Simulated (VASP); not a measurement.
Crystal: Cr2N.

```
Cr N
1.0
     4.81103    0.00000    0.00000
    -2.40551    4.16647    0.00000
     0.00000    0.00000    4.47738
Cr N
6 3
Direct
  0.33305 0.00000 0.24910
  0.00000 0.33305 0.24910
  0.66695 0.66695 0.24910
  0.00000 0.66695 0.75090
  0.66695 0.00000 0.75090
  0.33305 0.33305 0.75090
  0.33333 0.66667 0.50000
  0.66667 0.33333 0.50000
  0.00000 0.00000 0.00000
```

- Program: VASP 6.6.1
- Task: relaxation of cell and atoms
- Functional: PBEsol
- Potentials or basis: VASP PAW PBE potentials, release 64 (Cr_pv, N)
- Cutoff: 600 eV
- k mesh: 6 × 6 × 4
- Occupations: gaussian, width 0.1 eV
- Spin: no spin polarisation

At the start: pressure -19.3 GPa; volume 9.97 Å³/atom.

Question: Where does the relaxation end?

Answer: Over 11 steps the energy falls by 48.2 meV/atom and the volume is 9.34 Å³/atom (-6.3 %); space group P-31m (No. 162, to 0.1 Å) before and after.

Step by step:
```csv
step,energy change (eV),largest force (eV/Å),pressure (GPa),volume (Å³)
1,0.0000,0.4593,-19.33,89.75
2,0.7803,0.3192,47.70,75.01
3,-0.3964,0.3610,-0.24,83.94
4,-0.3969,0.3575,0.44,83.77
5,-0.3968,0.3550,0.90,83.66
6,-0.4183,0.2429,0.83,83.70
7,-0.4186,0.2736,0.84,83.71
8,-0.4322,0.1117,-0.84,84.27
9,-0.4324,0.0842,-1.12,84.37
10,-0.4312,0.1069,1.57,83.75
11,-0.4340,0.0111,0.02,84.10
```

Final structure:
```yaml
crystal:
  lattice:
    - [4.73151, 0.00000, 0.00000]
    - [-2.36575, 4.09760, 0.00000]
    - [0.00000, 0.00000, 4.33788]
  atoms:
    - { symbol: Cr, position: [0.32599, 0.00000, 0.25387] }
    - { symbol: Cr, position: [0.00000, 0.32599, 0.25387] }
    - { symbol: Cr, position: [0.67401, 0.67401, 0.25387] }
    - { symbol: Cr, position: [0.00000, 0.67401, 0.74613] }
    - { symbol: Cr, position: [0.67401, 0.00000, 0.74613] }
    - { symbol: Cr, position: [0.32599, 0.32599, 0.74613] }
    - { symbol: N, position: [0.33333, 0.66667, 0.50000] }
    - { symbol: N, position: [0.66667, 0.33333, 0.50000] }
    - { symbol: N, position: [0.00000, 0.00000, 0.00000] }
```

Caveat: the PAW data sets were made with another functional, which shifts forces and pressure a little; the run has no spin polarisation.

Time and hardware: the PBEsol cell relaxation behind this (9 atoms in its input) took 33 min on one MPI rank of virtual AMD Turin. Command: `mpirun -np 1 vasp_std > vasp.out`. The host was shared, so the time is rough.
